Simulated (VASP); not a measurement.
# MoS2 in VASP: single point with PBEsol+D4

Aim: the single point of MoS2 with PBEsol+D4.

Program: VASP 6.6.1. These are calculated values, not measurements. Logs are shortened: lines on timing, memory, paths and dates and some standing lists are left out, and cuts for length are marked.

## 1. The cell of the first run

The cell holds a slab with vacuum, 3 atoms: a = 3.189 Å, b = 3.189 Å, c = 24.520 Å, α = 90.00°, β = 90.00°, γ = 120.00°.

## 2. Single point, PBEsol+D4

Input file INCAR:

```
SYSTEM = MoS2
PREC = Accurate ; ENCUT = 400
EDIFF = 1E-6 ; ISMEAR = 0
SIGMA = 0.04 ; LREAL = .False.
LASPH = .True. ; NELM = 120
ALGO = Normal ; ISIF = 2
LWAVE = .False. ; LCHARG = .False.
LDIPOL = .True. ; IDIPOL = 3
DIPOL = 0.5 0.5 0.377 ; GGA = PS
IVDW = 13 ; NBANDS = 20
GGA_COMPAT = .False. ; NELMDL = -8
```

Input file KPOINTS:

```
Automatic mesh
0
Gamma
  12 12 1
  0 0 0
```

Input file POSCAR:

```
MoS2
1.0
    3.1894747277      0.0000000000      0.0000000000
   -1.5947373639      2.7621661389      0.0000000000
    0.0000000000      0.0000000000     24.5200000000
S Mo
2 1
Direct
    0.6666666667      0.3333333333      0.3139643291
    0.6666666667      0.3333333333      0.4394897100
    0.3333333333      0.6666666667      0.3767165916
```

Potentials or basis: VASP PAW PBE potentials, release 64 (S, Mo_sv).

Launch:

```
$ cat potpaw_PBE.64/S/POTCAR potpaw_PBE.64/Mo_sv/POTCAR > POTCAR
$ mpirun -np 1 vasp_std > vasp.out
```

OUTCAR:

```text
SYSTEM = MoS2
   PREC = Accurate
   ENCUT = 400
   EDIFF = 1E-6
   ISMEAR = 0
   LREAL = .False.
   LASPH = .True.
   NELM = 120
   ISIF = 2
   GGA = PS
   IVDW = 13
   NELMDL = -8

 ion  position               nearest neighbor table
   1  0.667  0.333  0.314-   3 2.40   3 2.40   3 2.40
   2  0.667  0.333  0.439-   3 2.40   3 2.40   3 2.40
   3  0.333  0.667  0.377-   1 2.40   1 2.40   1 2.40   2 2.40   2 2.40   2 2.40

  LATTYP: Found a hexagonal cell.
 ALAT       =     3.1894747277
 C/A-ratio  =     7.6877862637

  Lattice vectors:

 A1 = (   3.1894747277,   0.0000000000,   0.0000000000)
 A2 = (  -1.5947373639,   2.7621661389,   0.0000000000)
 A3 = (   0.0000000000,   0.0000000000,  24.5200000000)

Analysis of symmetry for initial positions (statically):
=====================================================================
 Subroutine PRICEL returns:
 Original cell was already a primitive cell.

 Routine SETGRP: Setting up the symmetry group for a
 hexagonal supercell.

 Subroutine GETGRP returns: Found  6 space group operations
 (whereof  6 operations were pure point group operations)
 out of a pool of 24 trial point group operations.

The static configuration has the point symmetry C_3v.

Analysis of symmetry for dynamics (positions and initial velocities):
=====================================================================
 Subroutine PRICEL returns:
 Original cell was already a primitive cell.

 Routine SETGRP: Setting up the symmetry group for a
 hexagonal supercell.

 Subroutine GETGRP returns: Found  6 space group operations
 (whereof  6 operations were pure point group operations)
 out of a pool of 24 trial point group operations.

The dynamic configuration has the point symmetry C_3v.

 Subroutine INISYM returns: Found  6 space group operations
 (whereof  6 operations are pure point group operations),
 and found     1 'primitive' translations

----------------------------------------------------------------------------------------

                                     Primitive cell

  volume of cell :     216.0177

  direct lattice vectors                    reciprocal lattice vectors
     3.189474728  0.000000000  0.000000000     0.313531251  0.181017352  0.000000000
    -1.594737364  2.762166139  0.000000000     0.000000000  0.362034704  0.000000000
     0.000000000  0.000000000 24.520000000     0.000000000  0.000000000  0.040783034

  length of vectors
     3.189474728  3.189474728 24.520000000     0.362034704  0.362034704  0.040783034

  position of ions in fractional coordinates (direct lattice)
     0.666666667  0.333333333  0.313964329
     0.666666667  0.333333333  0.439489710
     0.333333333  0.666666667  0.376716592

  ion indices of the primitive-cell ions
   primitive index   ion index
                 1           1
                 2           2
                 3           3

----------------------------------------------------------------------------------------

 KPOINTS: Automatic mesh

Automatic generation of k-mesh.
 Grid dimensions read from file:
 generate k-points for:   12   12    1

 Generating k-lattice:

  Cartesian coordinates                     Fractional coordinates (reciprocal lattice)
     0.026127604  0.015084779  0.000000000     0.083333333  0.000000000  0.000000000
     0.000000000  0.030169559  0.000000000     0.000000000  0.083333333  0.000000000
     0.000000000  0.000000000  0.040783034     0.000000000  0.000000000  1.000000000

  Length of vectors
     0.030169559  0.030169559  0.040783034

  Shift w.r.t. Gamma in fractional coordinates (k-lattice)
     0.000000000  0.000000000  0.000000000

 Subroutine IBZKPT returns following result:
 ===========================================

 Found     19 irreducible k-points:

 Following reciprocal coordinates:
            Coordinates               Weight
  0.000000  0.000000  0.000000      1.000000
  0.083333 -0.000000  0.000000      6.000000
  0.166667 -0.000000  0.000000      6.000000
  0.250000 -0.000000  0.000000      6.000000
  0.333333 -0.000000  0.000000      6.000000
  0.416667 -0.000000  0.000000      6.000000
[... 11 lines left out ...]
  0.333333  0.250000  0.000000     12.000000
  0.333333  0.333333  0.000000      2.000000
   k-points           NKPTS =     19   k-points in BZ     NKDIM =     19   number of bands    NBANDS=     20
   number of dos      NEDOS =    301   number of ions     NIONS =      3
   total plane-waves  NPLWV =  92160
   dimension x,y,z NGX =    24 NGY =   24 NGZ =  160
   dimension x,y,z NGXF=    48 NGYF=   48 NGZF=  320
   ions per type =               2   1
   NGX,Y,Z   is equivalent  to a cutoff of  12.51, 12.51, 10.85 a.u.
   NGXF,Y,Z  is equivalent  to a cutoff of  25.02, 25.02, 21.70 a.u.
 SYSTEM =  MoS2
   PREC   = accura    normal or accurate (medium, high low for compatibility)
   ISTART =      0    job   : 0-new  1-cont  2-samecut
   ICHARG =      2    charge: 1-file 2-atom 10-const
   ISPIN  =      1    spin polarized calculation?
   LNONCOLLINEAR =      F non collinear calculations
   LSORBIT =      F    spin-orbit coupling
   LASPH  =      T    aspherical Exc in radial PAW
   ENCUT  =  400.0 eV  29.40 Ry    5.42 a.u.   5.20  5.20 39.99*2*pi/ulx,y,z
   NELM   =    120;   NELMIN=  2; NELMDL= -8     # of ELM steps
   EDIFF  = 0.1E-05   stopping-criterion for ELM
   LREAL  =      F    real-space projection
[... 7 lines left out ...]
   TEBEG  =    0.0;   TEEND  =   0.0 temperature during run
   PSTRESS=    0.0 pullay stress
   NELECT =      26.0000    total number of electrons
   NUPDOWN=      -1.0000    fix difference up-down
   EMIN   =  10.00;   EMAX   =-10.00  energy-range for DOS
   EFERMI =   0.00;   METHOD = LEGACY
   ISMEAR =     0;   SIGMA  =   0.04  broadening in eV -4-tet -1-fermi 0-gaus
   EFERMI_NEDOS =   21; number of points for ismear=-14 and -15
   IALGO  =     38    algorithm
   IMIX   =      4    mixing-type and parameters
     AMIX     =   0.40;   BMIX     =  1.00
     AMIX_MAG =   1.60;   BMIX_MAG =  1.00
  volume/ion in A,a.u.               =      72.01       485.92
  Fermi-wavevector in a.u.,A,eV,Ry     =   0.808294  1.527455  8.889224  0.653340
  Thomas-Fermi vector in A             =   1.917073
   LORBIT       =      0    0 simple, 1 ext, 2 COOP (PROOUT), +10 PAW based schemes
   GGA     = PS    functional components
   LHFCALC =     F    Hartree Fock is set to
   AEXX    =    0.0000 exact exchange contribution
   IVDW    =    13    specifies the selected vdW correction
   LEPSILON=     F    determine dielectric tensor
   LRPA    =     F    only Hartree local field effects (RPA)
 non-spin polarized calculation
 Gauss-broadening in eV      SIGMA  =   0.04
  energy-cutoff  :      400.00
  volume of cell :      216.02
 maximum number of plane-waves:      3955
 NGX is ok and might be reduce to    24
   NGX = 11   NGY = 11   NGZ = 79

 dipolmoment           0.000000      0.000000      0.000013 electrons x Angstroem

 number of electron      25.9999995 magnetization

 dipolmoment           0.000000      0.000000     -0.000020 electrons x Angstroem

 Free energy of the ion-electron system (eV)
  ---------------------------------------------------
  ext. energy  EPLUGINS =         0.00000000
  ---------------------------------------------------
  free energy    TOTEN  =       -23.40146715 eV

  energy without entropy =      -23.40146715  energy(sigma->0) =      -23.40146715

 E-fermi :  -2.5101     XC(G=0):  -3.1212

 val. band max:       -2.7246866462   @ k =   0.0000   0.0000   0.0000
 cond. band min:      -1.2411861625   @ k =   0.3333   0.3333   0.0000
 fundamental gap:      1.4835004837
 Fermi energy:        -2.5100546328

 k-point     1 :       0.0000    0.0000    0.0000
  band No.  band energies     occupation
      1     -63.5723      2.00000
      2     -37.7542      2.00000
      3     -37.5523      2.00000
      4     -37.5523      2.00000
      5     -16.9349      2.00000
      6     -15.5377      2.00000
[... 12 lines left out ...]
     19       2.8880      0.00000
     20       3.2328      0.00000

 k-point     2 :       0.0833   -0.0000    0.0000
  band No.  band energies     occupation
      1     -63.5698      2.00000
      2     -37.7493      2.00000
      3     -37.5780      2.00000
      4     -37.5581      2.00000
      5     -16.8316      2.00000
      6     -15.4978      2.00000
[... 12 lines left out ...]
     19       3.0227      0.00000
     20       3.4648      0.00000

 k-point     3 :       0.1667   -0.0000    0.0000
  band No.  band energies     occupation
      1     -63.5630      2.00000
      2     -37.7356      2.00000
      3     -37.6477      2.00000
      4     -37.5741      2.00000
      5     -16.5382      2.00000
      6     -15.3848      2.00000
[... 12 lines left out ...]
     19       3.4161      0.00000
     20       3.8984      0.00000

 k-point     4 :       0.2500   -0.0000    0.0000
  band No.  band energies     occupation
      1     -63.5537      2.00000
      2     -37.7419      2.00000
      3     -37.7167      2.00000
      4     -37.5957      2.00000
      5     -16.1051      2.00000
      6     -15.2191      2.00000
[... 12 lines left out ...]
     19       4.0331      0.00000
     20       4.5479      0.00000

 k-point     5 :       0.3333   -0.0000    0.0000
  band No.  band energies     occupation
      1     -63.5443      2.00000
      2     -37.8346      2.00000
      3     -37.6977      2.00000
      4     -37.6174      2.00000
      5     -15.6211      2.00000
      6     -15.0376      2.00000
[... 12 lines left out ...]
     19       4.7224      0.00000
     20       5.0960      0.00000

 k-point     6 :       0.4167   -0.0000    0.0000
  band No.  band energies     occupation
      1     -63.5375      2.00000
      2     -37.9016      2.00000
      3     -37.6839      2.00000
      4     -37.6332      2.00000
      5     -15.2204      2.00000
      6     -14.8923      2.00000
[... 12 lines left out ...]
     19       4.9960      0.00000
     20       5.2065      0.00000

 k-point     7 :       0.5000   -0.0000    0.0000
  band No.  band energies     occupation
      1     -63.5350      2.00000
      2     -37.9257      2.00000
      3     -37.6787      2.00000
      4     -37.6389      2.00000
      5     -15.0604      2.00000
      6     -14.8360      2.00000
[... 12 lines left out ...]
     19       5.0795      0.00000
     20       5.4892      0.00000
[... 162 lines left out ...]
 k-point    15 :       0.3333    0.1667    0.0000
  band No.  band energies     occupation
      1     -63.5350      2.00000
      2     -37.8794      2.00000
      3     -37.6871      2.00000
      4     -37.6788      2.00000
      5     -15.0801      2.00000
      6     -14.8179      2.00000
[... 12 lines left out ...]
     19       5.8620      0.00000
     20       5.8744      0.00000

 k-point    16 :       0.4167    0.1667    0.0000
  band No.  band energies     occupation
      1     -63.5328      2.00000
      2     -37.8955      2.00000
      3     -37.6972      2.00000
      4     -37.6744      2.00000
      5     -14.9404      2.00000
      6     -14.7637      2.00000
[... 12 lines left out ...]
     19       6.3508      0.00000
     20       6.3828      0.00000

 k-point    17 :       0.2500    0.2500    0.0000
  band No.  band energies     occupation
      1     -63.5350      2.00000
      2     -37.8575      2.00000
      3     -37.7095      2.00000
      4     -37.6788      2.00000
      5     -15.0866      2.00000
      6     -14.8118      2.00000
[... 12 lines left out ...]
     19       5.5665      0.00000
     20       5.8975      0.00000

 k-point    18 :       0.3333    0.2500    0.0000
  band No.  band energies     occupation
      1     -63.5315      2.00000
      2     -37.8622      2.00000
      3     -37.7467      2.00000
      4     -37.6719      2.00000
      5     -14.8711      2.00000
      6     -14.7194      2.00000
[... 12 lines left out ...]
     19       5.4087      0.00000
     20       6.5131      0.00000

 k-point    19 :       0.3333    0.3333    0.0000
  band No.  band energies     occupation
      1     -63.5303      2.00000
      2     -37.8351      2.00000
      3     -37.7893      2.00000
      4     -37.6694      2.00000
      5     -14.7935      2.00000
      6     -14.6803      2.00000
[... 12 lines left out ...]
     19       4.8466      0.00000
     20       6.8097      0.00000

------------------------ aborting loop because EDIFF is reached ----------------------------------------

 vacuum level on the upper side and lower side of the slab       (xc-potential included)        -0.008        -0.009

  DFT-D4 for vdW energy calculation

  Edisp (eV):   -0.49588

  FORCE on cell =-STRESS in cart. coord.  units (eV):
  Direction    XX          YY          ZZ          XY          YZ          ZX
  --------------------------------------------------------------------------------------
  -------------------------------------------------------------------------------------
  Total      -1.93303    -1.93303    -0.07174     0.00000     0.00000    -0.00000
  in kB     -14.33707   -14.33707    -0.53205     0.00000     0.00000    -0.00000
  external pressure =       -9.74 kB  Pullay stress =        0.00 kB

 VOLUME and BASIS-vectors are now :
 -----------------------------------------------------------------------------
  energy-cutoff  :      400.00
  volume of cell :      216.02
      direct lattice vectors                 reciprocal lattice vectors
     3.189474728  0.000000000  0.000000000     0.313531251  0.181017352  0.000000000
    -1.594737364  2.762166139  0.000000000     0.000000000  0.362034704  0.000000000
     0.000000000  0.000000000 24.520000000     0.000000000  0.000000000  0.040783034

 POSITION                                       TOTAL-FORCE (eV/Angst)
 -----------------------------------------------------------------------------------
      1.59474      0.92072      7.69841         0.000000      0.000000     -0.014699
      1.59474      0.92072     10.77629         0.000000     -0.000000      0.006778
     -0.00000      1.84144      9.23709        -0.000000      0.000000      0.007921
 -----------------------------------------------------------------------------------
    total drift:                                0.000000     -0.000000      0.000286

  FREE ENERGIE OF THE ION-ELECTRON SYSTEM (eV)
  ---------------------------------------------------
  free  energy   TOTEN  =       -23.8973492667 eV

  energy  without entropy=      -23.8973492667  energy(sigma->0) =      -23.89734927

 vacuum level on the upper side and lower side of the slab         3.114         3.116
```

Wall time 84 s (1 thread of Intel Xeon (Emerald Rapids), shared host); peak memory 0.28 GiB.

What came out:

```yaml
Free_energy: -23.8973 eV
Largest_force: 0.015 eV/Å
Band_gap_on_the_k_mesh: 1.48 eV (least direct gap 1.63 eV)
Dispersion_energy_per_atom: -0.165 eV
```

Forces in eV/Å, atoms in the order of the input:
```
S    0.000  0.000 -0.015
S    0.000  0.000  0.007
Mo   0.000  0.000  0.008
```

Levels at points of the mesh, in eV from the valence-band top:
| k point | band 9 | band 10 | band 11 | band 12 | band 13 | band 14 | band 15 | band 16 | band 17 | band 18 |
| --- | --- | --- | --- | --- | --- | --- | --- | --- | --- | --- |
| (0.00, 0.00, 0.00) | -2.84 | -1.78 | -1.69 | -1.69 | 0.00 | 2.67 | 2.67 | 2.99 | 2.99 | 5.41 |
| (0.50, 0.00, 0.00) | -4.21 | -3.35 | -1.89 | -1.13 | -0.73 | 2.12 | 2.65 | 3.82 | 4.32 | 6.04 |

Caveat: the PAW data sets were made with another functional, which shifts forces and pressure a little.
